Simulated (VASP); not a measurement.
Runs of VASP 6.6.1 on GdO. The structure is that of space group Pm-3m (No. 221), or close to it. The cells are those of the table. 

```tsv
cell	k mesh	gap on the mesh (eV)	pressure (GPa)	moment (μB)
a = 3.002 Å, 2 atoms	10 × 10 × 10	none	4.0	7.50
a = 3.033 Å, 2 atoms	6 × 6 × 6	none	(a)	7.54
a = 3.033 Å, 2 atoms	5 × 5 × 5	none	(b)	(c)
a = 2.891 Å, 2 atoms	10 × 10 × 10	none	26.3	7.48
```

Alike in all rows: task single point; level PBE+U; potentials or basis VASP PAW PBE potentials, release 64 (Gd, O); spin collinear, ferromagnetic start; Gd f U = 6.0 eV; cutoff (eV) 600; smearing gaussian 0.05 eV.

Estimate the missing entries.

(a) -0.2; (b) -0.9; (c) 7.09.

Caveats: some runs use coarse meshes; spin-orbit coupling is left out, which moves the levels of the heavy elements; a cell with one magnetic atom can't hold antiferromagnetic order, which such compounds often take; the cell stands under pressure (at least some runs).

A k mesh can miss the band edges, and the runs leave out spin-orbit coupling on Gd.

A gap of «none» marks levels without a gap at the run's occupations.

Time and hardware: 4 timed runs behind this (PBE+U single point; inputs of 2 atoms) needed 18 to 68 s of wall time each, on one MPI rank of Intel Xeon (Emerald Rapids) or Intel Xeon 8481C. Launch command: `mpirun -np 1 vasp_std > vasp.out`. The hosts were shared, so the times are rough.
